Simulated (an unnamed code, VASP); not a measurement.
**Bi: VASP beside the unnamed code**

```
Bi
1.0
     3.57591    0.00000    0.00000
    -1.78795    3.09683    0.00000
     0.00000    0.00000   11.91703
Bi
4
Cartesian
  0.0000 0.0000 0.0000
  0.0000 0.0000 5.9585
  0.0000 2.0646 2.9793
  1.7880 1.0323 8.9378
```

Alike in both runs: task single point; functional LDA; k mesh 12 × 12 × 3; occupations fermi-dirac, width 0.1 eV; no spin polarisation.

|  | VASP | unnamed code |
| --- | --- | --- |
| version | VASP 6.6.1 | unnamed code |
| potentials or method | VASP PAW LDA potentials, release 64 (Bi_d) | plane waves (420 eV) with PAW, scalar-relativistic |
| plane-wave cutoff (eV) | 520 | 420 |
| valence electrons in the cell | 60 | 60 |

The unnamed code gave:

| Property | Result |
| --- | --- |
| pressure (GPa) | -5.6 |
| traceless stress, the component that is largest in VASP (GPa) | 0.42 |

Which values does VASP return?

Pressure (GPa): -5.6; traceless stress, the component that is largest in VASP (GPa): 0.41.

The unnamed code warns that its potentials were made for another functional, while VASP's fit it. LDA's correlation is that of Perdew and Zunger in VASP and of Perdew and Wang (1992) in the unnamed code.

Spin-orbit coupling is off throughout.

Cost of the runs:

- unnamed code: 10 s of wall time on 2 threads of an Arm Neoverse N1.

Each time is that of a single run on a shared host, so it is rough. A time includes anything else that the run computed. The unnamed code was a development build.
